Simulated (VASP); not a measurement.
## H2CSO2: single point with PBE+D3(BJ)

The system is H2CSO2.

```xyz
18
Lattice="6.7321 0.0000 0.0000 0.0000 6.7321 0.0000 0.0000 0.0000 6.7321" Properties=species:S:1:pos:R:3 pbc="T T T"
O     3.6630    3.6253    3.8276
O    -0.0929    2.9948    1.3739
O     4.3489    0.1847    1.5826
O     6.4922    0.3331    6.7461
O     1.2870    5.4188    2.3293
O     4.5863    0.7525    4.4133
C     3.3639    4.1907    4.7894
C     0.3267    2.4685    2.2977
C     3.6445    1.0671    1.2234
S     2.8946    5.1890    5.8972
S     1.0228    1.7796    3.4714
S     2.8292    2.2297    0.4831
H     6.9164    0.6319    5.9224
H     5.6274    0.0622    6.3482
H     0.4988    5.0435    2.0067
H     1.2073    6.3547    1.8898
H     4.0320    0.1017    4.8765
H     4.2611    1.6320    4.6098
```

- Program: VASP 6.6.1
- Task: single point
- Functional: PBE
- Dispersion: D3(BJ)
- Potentials or basis: VASP PAW PBE potentials, release 64 (O, C, S, H)
- Cutoff: 520 eV
- k mesh: 1 × 1 × 1
- Occupations: fermi-dirac, width 0.02 eV
- Spin: no spin polarisation

```json
{
 "Pressure": "1.6 GPa",
 "Largest force": "3.862 eV/Å",
 "Dispersion energy per atom": "-0.065 eV"
}
```

Forces in eV/Å, atoms in the order of the input:
```
O    0.877 -1.503 -1.259
O   -1.657  1.829 -2.642
O   -1.231  1.046  0.196
O   -0.396 -0.331 -0.733
O    1.778  3.400 -0.440
O    0.770 -0.580 -0.297
C   -0.766  2.064  0.761
C    0.889 -1.012  1.649
C    0.472 -0.140 -1.033
S   -0.138 -0.322  0.322
S    0.370 -0.753  1.414
S    0.840 -1.245  0.973
H    0.330  0.157  0.049
H    0.505  0.115  0.517
H   -2.092 -1.198 -0.844
H    0.245 -2.140  1.111
H   -0.398  0.112 -0.012
H   -0.397  0.499  0.268
```

Stress tensor (GPa, compression positive):
```
 1.72  0.81 -0.47
 0.81  0.33  0.70
-0.47  0.70  2.88
```

Levels at points of the mesh, in eV from the Fermi level:
```
           k point  band 34  band 35  band 36  band 37  band 38  band 39
(0.00, 0.00, 0.00)    -0.91    -0.86    -0.58     3.28     3.84     3.92
```

Run time: 53 s on 1 thread of Intel Xeon 8481C (shared host), peak memory 0.33 GiB.

Caveat: the k points lie up to 0.93 Å⁻¹ apart, too coarse for converged energies, forces and pressures; the atoms stand as in a frame of molecular dynamics.
